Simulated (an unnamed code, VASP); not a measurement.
One calculation of Be, two programs

```
Be
1.0
     2.26460    0.00000    0.00000
    -1.13230    1.96120    0.00000
     0.00000    0.00000    3.56126
Be
2
Direct
  0.33333 0.66667 0.25000
  0.66667 0.33333 0.75000
```

Alike in both runs: task single point; functional r2SCAN; k mesh 16 × 16 × 9; occupations methfessel-paxton of order 1, width 0.6 eV; no spin polarisation.

|  | VASP | unnamed code |
| --- | --- | --- |
| version | VASP 6.6.1 | unnamed code |
| potentials or method | VASP PAW PBE potentials, release 64 (Be) | plane waves (500 eV) with PAW, scalar-relativistic |
| plane-wave cutoff (eV) | 520 | 500 |
| valence electrons in the cell | 4 | 4 |

|  | VASP | unnamed code | unnamed code less VASP |
| --- | --- | --- | --- |
| pressure (GPa) | 0.2 | 0.0 | -0.20 |

VASP's potentials were made for PBE, not for r2SCAN. With one functional, cell and mesh, what is left measures potentials, basis and numerics.

Time and hardware:

|  | VASP | unnamed code |
| --- | --- | --- |
| wall time | not given | 1.3 s |
| run on | 1 core | 2 threads |
| processor | Intel Xeon Platinum 8488C (Sapphire Rapids) | Arm Neoverse V1 |
| launch command | `mpirun -np 1 vasp_std > vasp.out` | `dft run input.yaml --threads 2 --pin off --max-ram 5120MiB --backend cpu --events-out ev --progress --plain --runs-dir out` |

Each time is that of a single run on a host shared with other jobs, which can slow it. A time includes anything else that the run computed. The unnamed code was a development build. These times show the scale of the cost.
